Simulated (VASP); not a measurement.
# Sn (Fd-3m) in VASP: single point with PBEsol

Aim: the single point of Sn with PBEsol.

Everything below comes from runs of VASP 6.6.1. Logs are shortened: lines on timing, memory, paths and dates and some standing lists are left out, and cuts for length are marked.

### 1 The cell of the first run

The structure is cubic, space group Fd-3m (No. 227). The conventional cell has a = 6.467 Å, b = 6.467 Å, c = 6.467 Å, α = 90.00°, β = 90.00°, γ = 90.00°. Sn (site symmetry -43m) has 4 Sn at 2.80 Å within 3.7 Å.

This isn't the form of Sn at room conditions, which is tetragonal (white tin).

### 2 Single point, PBEsol

INCAR reads:

```
PREC     = Accurate       # precision mode
ENCUT    = 500            # plane-wave cutoff, eV
EDIFF    = 1E-6           # SCF threshold, eV
ISMEAR   = -1             # smearing method
SIGMA    = 0.1            # smearing width, eV
LREAL    = F              # projectors in reciprocal space
LASPH    = T              # aspherical terms in the spheres
NELM     = 120            # most SCF steps
ALGO     = Normal         # electronic algorithm
ISIF     = 2              # what is computed and relaxed
LWAVE    = F              # write WAVECAR
LCHARG   = T              # write CHGCAR
GGA      = PS             # functional
LELF     = T              # ELF
LVHAR    = T            
NBANDS   = 21             # bands
GGA_COMPAT= F
```

KPOINTS reads:

```
regular mesh
0
Gamma
  6 6 6
```

POSCAR reads:

```
Sn
1.0
    0.0000000000      3.2333430000      3.2333430000
    3.2333430000      0.0000000000      3.2333430000
    3.2333430000      3.2333430000      0.0000000000
Sn
2
Direct
    0.0000000000      0.0000000000      0.0000000000
    0.2500000000      0.2500000000      0.2500000000
```

Potentials or basis: VASP PAW PBE potentials, release 64 (Sn_d).

Launch:

```sh
$ cat potpaw_PBE.64/Sn_d/POTCAR > POTCAR
$ mpirun -np 1 vasp_std > vasp.out
```

OUTCAR:

```text
PREC = Accurate
   ENCUT = 500
   EDIFF = 1E-6
   ISMEAR = -1
   LREAL = F
   LASPH = T
   NELM = 120
   ISIF = 2
   GGA = PS

 ion  position               nearest neighbor table
   1  0.000  0.000  0.000-   2 2.80   2 2.80   2 2.80   2 2.80
   2  0.250  0.250  0.250-   1 2.80   1 2.80   1 2.80   1 2.80

  LATTYP: Found a face centered cubic cell.
 ALAT       =     6.4666860000

  Lattice vectors:

 A1 = (   0.0000000000,   3.2333430000,   3.2333430000)
 A2 = (   3.2333430000,   0.0000000000,   3.2333430000)
 A3 = (   3.2333430000,   3.2333430000,   0.0000000000)

Analysis of symmetry for initial positions (statically):
=====================================================================
 Subroutine PRICEL returns:
 Original cell was already a primitive cell.

 Routine SETGRP: Setting up the symmetry group for a
 face centered cubic supercell.

 Subroutine GETGRP returns: Found 48 space group operations
 (whereof 24 operations were pure point group operations)
 out of a pool of 48 trial point group operations.

The static configuration has the point symmetry T_d .
 The point group associated with its full space group is O_h .

Analysis of symmetry for dynamics (positions and initial velocities):
=====================================================================
 Subroutine PRICEL returns:
 Original cell was already a primitive cell.

 Routine SETGRP: Setting up the symmetry group for a
 face centered cubic supercell.

 Subroutine GETGRP returns: Found 48 space group operations
 (whereof 24 operations were pure point group operations)
 out of a pool of 48 trial point group operations.

The dynamic configuration has the point symmetry T_d .
 The point group associated with its full space group is O_h .

 Subroutine INISYM returns: Found 48 space group operations
 (whereof 24 operations are pure point group operations),
 and found     1 'primitive' translations

----------------------------------------------------------------------------------------

                                     Primitive cell

  volume of cell :      67.6060

  direct lattice vectors                    reciprocal lattice vectors
     0.000000000  3.233343000  3.233343000    -0.154638713  0.154638713  0.154638713
     3.233343000  0.000000000  3.233343000     0.154638713 -0.154638713  0.154638713
     3.233343000  3.233343000  0.000000000     0.154638713  0.154638713 -0.154638713

  length of vectors
     4.572637522  4.572637522  4.572637522     0.267842108  0.267842108  0.267842108

  position of ions in fractional coordinates (direct lattice)
     0.000000000  0.000000000  0.000000000
     0.250000000  0.250000000  0.250000000

  ion indices of the primitive-cell ions
   primitive index   ion index
                 1           1
                 2           2

----------------------------------------------------------------------------------------

 KPOINTS: regular mesh

Automatic generation of k-mesh.
 Grid dimensions read from file:
 generate k-points for:    6    6    6

 Generating k-lattice:

  Cartesian coordinates                     Fractional coordinates (reciprocal lattice)
    -0.025773119  0.025773119  0.025773119     0.166666667  0.000000000  0.000000000
     0.025773119 -0.025773119  0.025773119     0.000000000  0.166666667  0.000000000
     0.025773119  0.025773119 -0.025773119     0.000000000  0.000000000  0.166666667

  Length of vectors
     0.044640351  0.044640351  0.044640351

  Shift w.r.t. Gamma in fractional coordinates (k-lattice)
     0.000000000  0.000000000  0.000000000

 Subroutine IBZKPT returns following result:
 ===========================================

 Found     16 irreducible k-points:

 Following reciprocal coordinates:
            Coordinates               Weight
  0.000000  0.000000  0.000000      1.000000
  0.166667  0.000000  0.000000      8.000000
  0.333333  0.000000  0.000000      8.000000
  0.500000  0.000000  0.000000      4.000000
  0.166667  0.166667  0.000000      6.000000
  0.333333  0.166667  0.000000     24.000000
[... 8 lines left out ...]
 -0.333333  0.333333  0.166667     24.000000
 -0.333333  0.500000  0.166667     12.000000
   k-points           NKPTS =     16   k-points in BZ     NKDIM =     16   number of bands    NBANDS=     21
   number of dos      NEDOS =    301   number of ions     NIONS =      2
   total plane-waves  NPLWV =  46656
   dimension x,y,z NGX =    36 NGY =   36 NGZ =   36
   dimension x,y,z NGXF=    72 NGYF=   72 NGZF=   72
   ions per type =               2
   NGX,Y,Z   is equivalent  to a cutoff of  13.09, 13.09, 13.09 a.u.
   NGXF,Y,Z  is equivalent  to a cutoff of  26.18, 26.18, 26.18 a.u.
 SYSTEM =  unknown system
   PREC   = accura    normal or accurate (medium, high low for compatibility)
   ISTART =      0    job   : 0-new  1-cont  2-samecut
   ICHARG =      2    charge: 1-file 2-atom 10-const
   ISPIN  =      1    spin polarized calculation?
   LNONCOLLINEAR =      F non collinear calculations
   LSORBIT =      F    spin-orbit coupling
   LASPH  =      T    aspherical Exc in radial PAW
   ENCUT  =  500.0 eV  36.75 Ry    6.06 a.u.   8.34  8.34  8.34*2*pi/ulx,y,z
   NELM   =    120;   NELMIN=  2; NELMDL= -5     # of ELM steps
   EDIFF  = 0.1E-05   stopping-criterion for ELM
   LREAL  =      F    real-space projection
   EDIFFG = 0.1E-04   stopping-criterion for IOM
   NSW    =      0    number of steps for IOM
   IBRION =     -1    ionic relax: 0-MD 1-quasi-New 2-CG
   NFREE  =      0    steps in history (QN), initial steepest desc. (CG)
   ISIF   =      2    stress and relaxation
   ISYM   =      2    0-nonsym 1-usesym 2-fastsym
   POTIM  = 0.5000    time-step for ionic-motion
   TEBEG  =    0.0;   TEEND  =   0.0 temperature during run
   PSTRESS=    0.0 pullay stress
   NELECT =      28.0000    total number of electrons
   NUPDOWN=      -1.0000    fix difference up-down
   EMIN   =  10.00;   EMAX   =-10.00  energy-range for DOS
   EFERMI =   0.00;   METHOD = LEGACY
   ISMEAR =    -1;   SIGMA  =   0.10  broadening in eV -4-tet -1-fermi 0-gaus
   EFERMI_NEDOS =   21; number of points for ismear=-14 and -15
   IALGO  =     38    algorithm
   IMIX   =      4    mixing-type and parameters
     AMIX     =   0.40;   BMIX     =  1.00
     AMIX_MAG =   1.60;   BMIX_MAG =  1.00
  volume/ion in A,a.u.               =      33.80       228.11
  Fermi-wavevector in a.u.,A,eV,Ry     =   1.220298  2.306028 20.260790  1.489126
  Thomas-Fermi vector in A             =   2.355520
   LORBIT       =      0    0 simple, 1 ext, 2 COOP (PROOUT), +10 PAW based schemes
   GGA     = PS    functional components
   LHFCALC =     F    Hartree Fock is set to
   AEXX    =    0.0000 exact exchange contribution
   IVDW    =     0    specifies the selected vdW correction
   LEPSILON=     F    determine dielectric tensor
   LRPA    =     F    only Hartree local field effects (RPA)
 non-spin polarized calculation
  energy-cutoff  :      500.00
  volume of cell :       67.61
 maximum number of plane-waves:      1759
 NGX is ok and might be reduce to    36

 number of electron      28.0000008 magnetization

 Free energy of the ion-electron system (eV)
  ---------------------------------------------------
  ext. energy  EPLUGINS =         0.00000000
  ---------------------------------------------------
  free energy    TOTEN  =        -8.42338279 eV

  energy without entropy =       -8.41309883  energy(sigma->0) =       -8.41824081

 E-fermi :   5.5283     XC(G=0):  -9.1082

 val. band max:        5.2415225342   @ k =   0.1667   0.0000   0.0000
 cond. band min:       5.5649396638   @ k =   0.5000   0.0000   0.0000
 fundamental gap:      0.3234171296
 Fermi energy:         5.5282751941

 k-point     1 :       0.0000    0.0000    0.0000
  band No.  band energies     occupation
      1     -16.0101      2.00000
      2     -16.0101      2.00000
      3     -16.0101      2.00000
      4     -15.9483      2.00000
      5     -15.9483      2.00000
      6     -15.6276      2.00000
[... 13 lines left out ...]
     20      13.6013      0.00000
     21      13.6013      0.00000

 k-point     2 :       0.1667    0.0000    0.0000
  band No.  band energies     occupation
      1     -16.0269      2.00000
      2     -16.0269      2.00000
      3     -16.0035      2.00000
      4     -15.9237      2.00000
      5     -15.9237      2.00000
      6     -15.6583      2.00000
[... 13 lines left out ...]
     20      12.4887      0.00000
     21      12.4887      0.00000

 k-point     3 :       0.3333    0.0000    0.0000
  band No.  band energies     occupation
      1     -16.0431      2.00000
      2     -16.0431      2.00000
      3     -15.9896      2.00000
      4     -15.8945      2.00000
      5     -15.8945      2.00000
      6     -15.6823      2.00000
[... 13 lines left out ...]
     20      12.9214      0.00000
     21      12.9214      0.00000

 k-point     4 :       0.5000    0.0000    0.0000
  band No.  band energies     occupation
      1     -16.0475      2.00000
      2     -16.0475      2.00000
      3     -15.9824      2.00000
      4     -15.8854      2.00000
      5     -15.8854      2.00000
      6     -15.6887      2.00000
[... 13 lines left out ...]
     20      14.3895      0.00000
     21      14.3895      0.00000

 k-point     5 :       0.1667    0.1667    0.0000
  band No.  band energies     occupation
      1     -16.0249      2.00000
      2     -16.0249      2.00000
      3     -16.0194      2.00000
      4     -15.9256      2.00000
      5     -15.8955      2.00000
      6     -15.7072      2.00000
[... 13 lines left out ...]
     20      12.1030      0.00000
     21      13.9101      0.00000

 k-point     6 :       0.3333    0.1667    0.0000
  band No.  band energies     occupation
      1     -16.0537      2.00000
      2     -16.0410      2.00000
      3     -15.9912      2.00000
      4     -15.8953      2.00000
      5     -15.8575      2.00000
      6     -15.7461      2.00000
[... 13 lines left out ...]
     20      13.2335      0.00000
     21      13.9471      0.00000

 k-point     7 :       0.5000    0.1667    0.0000
  band No.  band energies     occupation
      1     -16.0712      2.00000
      2     -16.0528      2.00000
      3     -15.9559      2.00000
      4     -15.8666      2.00000
      5     -15.8547      2.00000
      6     -15.7408      2.00000
[... 13 lines left out ...]
     20      14.2807      0.00000
     21      14.5086      0.00000
[... 99 lines left out ...]
      1     -16.0874      2.00000
      2     -16.0633      2.00000
      3     -15.9233      2.00000
      4     -15.8192      2.00000
      5     -15.8106      2.00000
      6     -15.7891      2.00000
[... 13 lines left out ...]
     20      12.9546      0.00000
     21      16.2231      0.00000

 k-point    13 :       0.5000    0.5000    0.0000
  band No.  band energies     occupation
      1     -16.0631      2.00000
      2     -16.0631      2.00000
      3     -15.9240      2.00000
      4     -15.9240      2.00000
      5     -15.7806      2.00000
      6     -15.7806      2.00000
[... 13 lines left out ...]
     20      14.9186      0.00000
     21      16.0360      0.00000

 k-point    14 :       0.5000    0.3333    0.1667
  band No.  band energies     occupation
      1     -16.0695      2.00000
      2     -16.0637      2.00000
      3     -15.9484      2.00000
      4     -15.8645      2.00000
      5     -15.8158      2.00000
      6     -15.7876      2.00000
[... 13 lines left out ...]
     20      13.6484      0.00000
     21      15.3845      0.00000

 k-point    15 :      -0.3333    0.3333    0.1667
  band No.  band energies     occupation
      1     -16.0839      2.00000
      2     -16.0687      2.00000
      3     -15.9146      2.00000
      4     -15.8371      2.00000
      5     -15.8060      2.00000
      6     -15.7926      2.00000
[... 13 lines left out ...]
     20      14.9486      0.00000
     21      15.2516      0.00000

 k-point    16 :      -0.3333    0.5000    0.1667
  band No.  band energies     occupation
      1     -16.0774      2.00000
      2     -16.0774      2.00000
      3     -15.8822      2.00000
      4     -15.8822      2.00000
      5     -15.7851      2.00000
      6     -15.7851      2.00000
[... 13 lines left out ...]
     20      14.6926      0.00000
     21      15.8626      0.00000

------------------------ aborting loop because EDIFF is reached ----------------------------------------

  FORCE on cell =-STRESS in cart. coord.  units (eV):
  Direction    XX          YY          ZZ          XY          YZ          ZX
  --------------------------------------------------------------------------------------
  -------------------------------------------------------------------------------------
  Total        0.6643043      0.6643043      0.6643043     -0.0000000     -0.0000000     -0.0000000
  in kB       15.7431754     15.7431754     15.7431754     -0.0000000     -0.0000000     -0.0000000
  external PRESSURE =      15.7431754 kB  Pullay stress =       0.0000000 kB

 VOLUME and BASIS-vectors are now :
 -----------------------------------------------------------------------------
  energy-cutoff  :      500.00
  volume of cell :       67.61
      direct lattice vectors                 reciprocal lattice vectors
     0.000000000  3.233343000  3.233343000    -0.154638713  0.154638713  0.154638713
     3.233343000  0.000000000  3.233343000     0.154638713 -0.154638713  0.154638713
     3.233343000  3.233343000  0.000000000     0.154638713  0.154638713 -0.154638713

 POSITION                                       TOTAL-FORCE (eV/Angst)
 -----------------------------------------------------------------------------------
      0.00000      0.00000      0.00000        -0.000000     -0.000000     -0.000000
      1.61667      1.61667      1.61667         0.000000      0.000000      0.000000
 -----------------------------------------------------------------------------------
    total drift:                                0.000000      0.000000      0.000000

  FREE ENERGIE OF THE ION-ELECTRON SYSTEM (eV)
  ---------------------------------------------------
  free  energy   TOTEN  =        -8.4233827931 eV

  energy  without entropy=       -8.4130988321  energy(sigma->0) =       -8.41824081
```

Wall time 22 s (1 thread of Intel Xeon 8481C, shared host); peak memory 0.2 GiB.

Results:

- Free energy: -8.4234 eV
- Pressure: 1.6 GPa
- Band gap on the k mesh: zero (bands 14 and 15 overlap by 0.13 eV)

Caveat: the PAW data sets were made with another functional, which shifts forces and pressure a little; spin-orbit coupling is left out, which moves the levels of the heavy elements.

The gap in the log of VASP goes by the Fermi energy; the results here count the filled bands.